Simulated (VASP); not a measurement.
# SnO2 in VASP: a series of runs, part 2 of 2

VASP 6.6.1. Earlier steps stand in the parts before.

## (3) Single point, PBE

Contents of INCAR:

```
PREC = Accurate
ENCUT = 520
EDIFF = 1E-6
ISMEAR = 0
SIGMA = 0.05
LREAL = False
LASPH = True
NELM = 80
ALGO = Normal
ISIF = 2
LWAVE = False
LCHARG = False
GGA = PE
NBANDS = 35
```

Contents of KPOINTS:

```
regular mesh
0
Gamma
  6 6 8
```

Contents of POSCAR:

```
SnO2
1.0
    4.8539386023      0.0000000000      0.0000000000
    0.0000000000      4.8539523402      0.0000000000
    0.0000000000      0.0000000000      3.2031140837
Sn O
2 4
Direct
    0.5000000000      0.5000000000      0.5000000000
    0.0000000000      0.0000000000      0.0000000000
    0.2772793161      0.2773372085      0.0000000000
    0.7772793161      0.2226627915      0.5000000000
    0.2227206839      0.7773372085      0.5000000000
    0.7227206839      0.7226627915      0.0000000000
```

Potentials or basis: VASP PAW PBE potentials, release 64 (Sn_d, O).

Run with:

```console
$ cat potpaw_PBE.64/Sn_d/POTCAR potpaw_PBE.64/O/POTCAR > POTCAR
$ mpirun -np 1 vasp_std > vasp.out
```

OUTCAR:

```text
PREC = Accurate
   ENCUT = 520
   EDIFF = 1E-6
   ISMEAR = 0
   LREAL = False
   LASPH = True
   NELM = 80
   ISIF = 2
   GGA = PE

 ion  position               nearest neighbor table
   1  0.500  0.500  0.500-   4 1.90   5 1.90   3 2.21   6 2.21   3 2.21   6 2.21
   2  0.000  0.000  0.000-   3 1.90   6 1.90   5 2.21   4 2.21   4 2.21   5 2.21
   3  0.277  0.277  0.000-   2 1.90   1 2.21   1 2.21
   4  0.777  0.223  0.500-   1 1.90   2 2.21   2 2.21
   5  0.223  0.777  0.500-   1 1.90   2 2.21   2 2.21
   6  0.723  0.723  0.000-   2 1.90   1 2.21   1 2.21

  LATTYP: Found a simple tetragonal cell.
 ALAT       =     4.8539386023
 C/A-ratio  =     0.6599000000

  Lattice vectors:

 A1 = (   4.8539386023,   0.0000000000,   0.0000000000)
 A2 = (   0.0000000000,   4.8539523402,   0.0000000000)
 A3 = (   0.0000000000,   0.0000000000,   3.2031140837)

Analysis of symmetry for initial positions (statically):
=====================================================================
 Subroutine PRICEL returns:
 Original cell was already a primitive cell.

 Routine SETGRP: Setting up the symmetry group for a
 simple tetragonal supercell.

 Subroutine GETGRP returns: Found  8 space group operations
 (whereof  4 operations were pure point group operations)
 out of a pool of 16 trial point group operations.

The static configuration has the point symmetry C_2h.
 The point group associated with its full space group is D_2h.

Analysis of symmetry for dynamics (positions and initial velocities):
=====================================================================
 Subroutine PRICEL returns:
 Original cell was already a primitive cell.

 Routine SETGRP: Setting up the symmetry group for a
 simple tetragonal supercell.

 Subroutine GETGRP returns: Found  8 space group operations
 (whereof  4 operations were pure point group operations)
[... 130 lines left out ...]
     AMIX     =   0.40;   BMIX     =  1.00
     AMIX_MAG =   1.60;   BMIX_MAG =  1.00
  volume/ion in A,a.u.               =      12.58        84.88
  Fermi-wavevector in a.u.,A,eV,Ry     =   1.445956  2.732461 28.446926  2.090790
  Thomas-Fermi vector in A             =   2.564080
   LORBIT       =      0    0 simple, 1 ext, 2 COOP (PROOUT), +10 PAW based schemes
   GGA     = PE    functional components
   LHFCALC =     F    Hartree Fock is set to
   AEXX    =    0.0000 exact exchange contribution
   IVDW    =     0    specifies the selected vdW correction
   LEPSILON=     F    determine dielectric tensor
   LRPA    =     F    only Hartree local field effects (RPA)
 non-spin polarized calculation
 Gauss-broadening in eV      SIGMA  =   0.05
  energy-cutoff  :      520.00
  volume of cell :       75.47
 maximum number of plane-waves:      2052
   NGX = 19   NGY = 19   NGZ = 11

 number of electron      52.0000000 magnetization

 Free energy of the ion-electron system (eV)
  ---------------------------------------------------
  ext. energy  EPLUGINS =         0.00000000
  ---------------------------------------------------
  free energy    TOTEN  =       -35.84454646 eV

  energy without entropy =      -35.84436600  energy(sigma->0) =      -35.84445623

 E-fermi :   5.6502     XC(G=0): -10.9898

 val. band max:        5.6358089143   @ k =   0.0000   0.0000   0.0000
 cond. band min:       5.6645936521   @ k =   0.0000   0.0000   0.0000
 fundamental gap:      0.0287847378
 Fermi energy:         5.6502074626

 k-point     1 :       0.0000    0.0000    0.0000
  band No.  band energies     occupation
      1     -15.9233      2.00000
      2     -15.3418      2.00000
      3     -14.8985      2.00000
      4     -14.8629      2.00000
      5     -14.7857      2.00000
      6     -14.7857      2.00000
[... 901 lines left out ...]
     34      17.5667      0.00000
     35      17.8010      0.00000

 [... further k-points ...]

------------------------ aborting loop because EDIFF is reached ----------------------------------------

  FORCE on cell =-STRESS in cart. coord.  units (eV):
  Direction    XX          YY          ZZ          XY          YZ          ZX
  --------------------------------------------------------------------------------------
  -------------------------------------------------------------------------------------
  Total        2.9895318      2.9959226      0.9707272     -0.0000000      0.0000000      0.0000000
  in kB       63.4675251     63.6032019     20.6084615     -0.0000000      0.0000000      0.0000000
  external PRESSURE =      49.2263962 kB  Pullay stress =       0.0000000 kB

 VOLUME and BASIS-vectors are now :
 -----------------------------------------------------------------------------
  energy-cutoff  :      520.00
  volume of cell :       75.47
      direct lattice vectors                 reciprocal lattice vectors
     4.853938602  0.000000000  0.000000000     0.206018263  0.000000000  0.000000000
     0.000000000  4.853952340  0.000000000     0.000000000  0.206017680  0.000000000
     0.000000000  0.000000000  3.203114084     0.000000000  0.000000000  0.312196186

 POSITION                                       TOTAL-FORCE (eV/Angst)
 -----------------------------------------------------------------------------------
      2.42697      2.42698      1.60156         0.000000     -0.000000      0.000000
      0.00000      0.00000      0.00000         0.000000     -0.000000      0.000000
      1.34590      1.34618      0.00000         2.556632      2.556711     -0.000000
      3.77287      1.08079      1.60156         2.556632     -2.556711     -0.000000
      1.08107      3.77316      1.60156        -2.556632      2.556711      0.000000
      3.50804      3.50777      0.00000        -2.556632     -2.556711      0.000000
 -----------------------------------------------------------------------------------
    total drift:                                0.000000      0.000000      0.000000

  FREE ENERGIE OF THE ION-ELECTRON SYSTEM (eV)
  ---------------------------------------------------
  free  energy   TOTEN  =       -35.8445464557 eV

  energy  without entropy=      -35.8443659988  energy(sigma->0) =      -35.84445623
```

OSZICAR:

```text
N       E                     dE             d eps       ncg     rms          rms(c)
DAV:   1     0.635543487168E+03    0.63554E+03   -0.25552E+04  6144   0.228E+03
DAV:   2     0.600668719056E+02   -0.57548E+03   -0.54323E+03  6016   0.610E+02
DAV:   3    -0.372734398847E+02   -0.97340E+02   -0.95466E+02  6096   0.209E+02
DAV:   4    -0.423166045058E+02   -0.50432E+01   -0.50059E+01  7000   0.514E+01
DAV:   5    -0.424483616437E+02   -0.13176E+00   -0.13163E+00  6898   0.877E+00    0.163E+01
DAV:   6    -0.358047724882E+02    0.66436E+01   -0.18771E+01  8555   0.651E+01    0.630E+00
DAV:   7    -0.358954771503E+02   -0.90705E-01   -0.21634E+00  6076   0.823E+00    0.334E+00
DAV:   8    -0.358541834552E+02    0.41294E-01   -0.23176E-01  8257   0.404E+00    0.772E-01
DAV:   9    -0.358437400515E+02    0.10443E-01   -0.38123E-02  8990   0.293E+00    0.139E-01
DAV:  10    -0.358444298155E+02   -0.68976E-03   -0.46764E-03  7628   0.597E-01    0.582E-02
DAV:  11    -0.358445493602E+02   -0.11954E-03   -0.25255E-04  8555   0.148E-01    0.224E-02
DAV:  12    -0.358445486879E+02    0.67226E-06   -0.14050E-05  6637   0.263E-02    0.131E-02
DAV:  13    -0.358445466583E+02    0.20296E-05   -0.53453E-06  6601   0.259E-02    0.124E-03
DAV:  14    -0.358445464557E+02    0.20261E-06   -0.69551E-07  3513   0.564E-03
   1 F= -.35844546E+02 E0= -.35844456E+02  d E =-.180457E-03
```

Wall time 66 s (1 thread of Intel Xeon 6975P-C (Granite Rapids), shared host); peak memory 0.28 GiB.

Results:

```
Free energy            : -35.8445 eV
Pressure               : 4.9 GPa
Largest force          : 3.616 eV/Å
Band gap on the k mesh : 0.03 eV
```

Forces in eV/Å, atoms in the order of the input:
```
Sn   0.000  0.000  0.000
Sn   0.000  0.000  0.000
O    2.557  2.557  0.000
O    2.557 -2.557  0.000
O   -2.557  2.557  0.000
O   -2.557 -2.557  0.000
```

Caveat: the cell stands under pressure; semilocal functionals underestimate gaps, and a narrow one can read as zero; spin-orbit coupling is left out, which moves the levels of the heavy elements; forces of over 1 eV/Å act on the atoms, so gaps and moduli don't describe the material at rest.

## (4) Single point, PBE

Contents of INCAR:

```
SYSTEM = SnO2
PREC = Accurate ; ENCUT = 520
EDIFF = 1E-6 ; ISMEAR = 0
SIGMA = 0.05 ; LREAL = .False.
LASPH = .True. ; NELM = 60
ALGO = Normal ; ISIF = 2
LWAVE = .False. ; LCHARG = .False.
GGA = PE ; NBANDS = 35
```

Contents of KPOINTS:

```
regular mesh
0
Gamma
  6 6 8
  0 0 0
```

Contents of POSCAR:

```
SnO2
1.0
    4.8804606745      0.0000000000      0.0000000000
    0.0000000000      4.8804744875      0.0000000000
    0.0000000000      0.0000000000      3.1683950699
Sn O
2 4
Direct
    0.5000000000      0.5000000000      0.5000000000
    0.0000000000      0.0000000000      0.0000000000
    0.2846025975      0.2846604899      0.0000000000
    0.7846025975      0.2153395101      0.5000000000
    0.2153974025      0.7846604899      0.5000000000
    0.7153974025      0.7153395101      0.0000000000
```

Run with:

```console
$ cat potpaw_PBE.64/Sn_d/POTCAR potpaw_PBE.64/O/POTCAR > POTCAR
$ mpirun -np 1 vasp_std > vasp.out
```

Run time: 63 s. Hardware: 1 thread of Intel Xeon 6975P-C (Granite Rapids), shared host; peak memory 0.29 GiB.

It converged, with:

```yaml
Free_energy: -36.4760 eV
Pressure: 1.4 GPa
Largest_force: 2.636 eV/Å
Band_gap_on_the_k_mesh: 0.10 eV
```

Forces on the atoms (eV/Å):
```
Sn   0.000  0.000  0.000
Sn   0.000  0.000  0.000
O    1.864  1.864  0.000
O    1.864 -1.864  0.000
O   -1.864  1.864  0.000
O   -1.864 -1.864  0.000
```

Stress tensor (GPa, compression positive):
```
0.52 0.00 0.00
0.00 0.53 0.00
0.00 0.00 3.14
```

Levels at points of the mesh, in eV from the valence-band top:
```tsv
k point	band 22	band 23	band 24	band 25	band 26	band 27	band 28	band 29	band 30	band 31
(0.00, 0.00, 0.00)	-1.27	-1.27	-0.85	-0.85	0.00	0.10	5.98	5.98	6.58	9.30
(0.50, 0.00, 0.00)	-2.33	-1.19	-1.19	-0.58	-0.58	3.69	3.69	7.32	7.32	10.41
(0.00, 0.50, 0.00)	-2.33	-1.19	-1.19	-0.58	-0.58	3.69	3.69	7.32	7.32	10.41
(0.50, 0.50, 0.00)	-2.32	-1.33	-1.33	-0.99	-0.99	4.58	4.58	7.40	7.40	10.84
(0.00, 0.00, 0.50)	-3.30	-1.62	-1.62	-1.21	-1.21	5.11	5.11	8.13	8.13	10.27
(0.50, 0.00, 0.50)	-1.97	-1.09	-1.09	-0.83	-0.83	5.40	5.40	6.53	6.53	10.25
(0.00, 0.50, 0.50)	-1.97	-1.09	-1.09	-0.83	-0.83	5.40	5.40	6.53	6.53	10.25
(0.50, 0.50, 0.50)	-1.96	-0.86	-0.86	-0.78	-0.78	3.02	3.02	9.23	9.23	9.36
```

Caveat: semilocal functionals underestimate gaps, and a narrow one can read as zero; spin-orbit coupling is left out, which moves the levels of the heavy elements; forces of over 1 eV/Å act on the atoms, so gaps and moduli don't describe the material at rest.

## (5) Single point, PBE

Contents of INCAR:

```
PREC = Accurate
ENCUT = 520
EDIFF = 1E-6
ISMEAR = 0
SIGMA = 0.05
LREAL = False
LASPH = True
NELM = 80
ALGO = Normal
ISIF = 2
LWAVE = False
LCHARG = False
GGA = PE
NBANDS = 35
```

Contents of KPOINTS:

```
Automatic mesh
0
Gamma
  6 6 8
```

Contents of POSCAR:

```
SnO2
1.0
    4.8277933061      0.0000000000      0.0000000000
    0.0000000000      4.8278069700      0.0000000000
    0.0000000000      0.0000000000      3.2379014612
Sn O
2 4
Direct
    0.5000000000      0.5000000000      0.5000000000
    0.0000000000      0.0000000000      0.0000000000
    0.3138957232      0.3139536156      0.0000000000
    0.8138957232      0.1860463844      0.5000000000
    0.1861042768      0.8139536156      0.5000000000
    0.6861042768      0.6860463844      0.0000000000
```

Run with:

```console
$ cat potpaw_PBE.64/Sn_d/POTCAR potpaw_PBE.64/O/POTCAR > POTCAR
$ mpirun -np 1 vasp_std > vasp.out
```

Wall time 71 s (1 thread of Intel Xeon 6975P-C (Granite Rapids), shared host); peak memory 0.29 GiB.

Results (log left out):

* Free energy: -37.2022 eV
* Pressure: 2.7 GPa
* Largest force: 1.086 eV/Å
* Band gap on the k mesh: 0.83 eV

Forces in eV/Å, atoms in the order of the input:
```
Sn   0.000  0.000  0.000
Sn   0.000  0.000  0.000
O   -0.768 -0.768  0.000
O   -0.768  0.768  0.000
O    0.768 -0.768  0.000
O    0.768  0.768  0.000
```

Stress tensor (GPa, compression positive):
```
2.13 0.00 0.00
0.00 2.13 0.00
0.00 0.00 3.93
```

Levels at points of the mesh, in eV from the valence-band top:
| k point | band 24 | band 25 | band 26 | band 27 | band 28 | band 29 |
| --- | --- | --- | --- | --- | --- | --- |
| (0.00, 0.00, 0.00) | -0.71 | -0.71 | 0.00 | 0.83 | 5.46 | 6.17 |
| (0.50, 0.00, 0.00) | -1.17 | -0.63 | -0.63 | 3.91 | 3.91 | 6.73 |
| (0.00, 0.50, 0.00) | -1.17 | -0.63 | -0.63 | 3.91 | 3.91 | 6.73 |
| (0.50, 0.50, 0.00) | -1.28 | -0.82 | -0.82 | 4.14 | 4.14 | 7.09 |
| (0.00, 0.00, 0.50) | -1.48 | -1.21 | -1.21 | 5.81 | 5.81 | 9.48 |
| (0.50, 0.00, 0.50) | -1.00 | -0.68 | -0.68 | 6.08 | 6.08 | 7.61 |
| (0.00, 0.50, 0.50) | -1.00 | -0.68 | -0.68 | 6.08 | 6.08 | 7.61 |
| (0.50, 0.50, 0.50) | -1.00 | -0.77 | -0.77 | 4.79 | 4.79 | 8.36 |

Caveat: spin-orbit coupling is left out, which moves the levels of the heavy elements; forces of over 1 eV/Å act on the atoms, so gaps and moduli don't describe the material at rest.

## (6) Overview

```tsv
cell	gap on the mesh (eV)	pressure (GPa)	largest force (eV/Å)
a = 4.706, b = 4.706, c = 3.408 Å, 6 atoms, atomic positions A	0.48	8.4	4.88
a = 4.854, b = 4.854, c = 3.203 Å, 6 atoms, atomic positions B	0.03	4.9	3.62
a = 4.880, b = 4.880, c = 3.168 Å, 6 atoms, atomic positions C	0.10	1.4	2.64
a = 4.828, b = 4.828, c = 3.238 Å, 6 atoms, atomic positions D	0.83	2.7	1.09
```

Alike in all rows: task single point; level PBE; potentials or basis VASP PAW PBE potentials, release 64 (Sn_d, O); no spin polarisation; k mesh 6 × 6 × 8; cutoff (eV) 520; smearing gaussian 0.05 eV.

Caveats: spin-orbit coupling is left out, which moves the levels of the heavy elements; forces of over 1 eV/Å act on the atoms, so gaps and moduli don't describe the material at rest; semilocal functionals underestimate gaps, and a narrow one can read as zero (at least some runs); the stress differs along the axes, from 4 to 10 GPa (at least some runs); the cell stands under pressure (at least some runs).

Absolute energies hang on the potentials; compare differences alone.
